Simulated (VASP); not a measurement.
SnO:

```
Sn O
1.0
     3.79860    0.00000    0.00000
     0.00000    3.79860    0.00000
     0.00000    0.00000    4.84080
Sn O
2 2
Cartesian
  1.8993 0.0000 1.1468
  0.0000 1.8993 3.6940
  0.0000 0.0000 0.0000
  1.8993 1.8993 0.0000
```

Base run:

* Program: VASP 6.6.1
* Functional: PBEsol
* Potentials or basis: VASP PAW PBE potentials, release 64 (Sn_d, O)
* Cutoff: 600 eV
* k mesh: 6 × 6 × 4
* Occupations: methfessel-paxton, width 0.05 eV
* Spin: no spin polarisation

Its results: band gap on the k mesh 0.05 eV (least direct gap 1.92 eV); pressure 0.8 GPa; largest force 0.288 eV/Å.

**Question.** The run is repeated on the same cell with these changes: functional from PBEsol to r2SCAN; cutoff from 600 eV to 660 eV; occupations from methfessel-paxton, width 0.05 eV to methfessel-paxton, width 0.0255 eV. What comes out?

**Answer.** Band gap on the k mesh 0.18 eV (least direct gap 2.31 eV); pressure 1.2 GPa; largest force 0.133 eV/Å.

Caveats: semilocal functionals underestimate gaps, and a narrow one can read as zero; the PAW data sets were made with another functional, which shifts forces and pressure a little; spin-orbit coupling is left out, which moves the levels of the heavy elements.

A k mesh can miss the band edges.

Wall time of the runs with 4 atoms in the input: PBEsol single point, 75 s; r2SCAN single point, 3.2 min. They ran on one MPI rank of Intel Xeon (Emerald Rapids). Launch command: `mpirun -np 1 vasp_std > vasp.out`. Each time covers all that its run computed. The hosts were shared with other jobs.
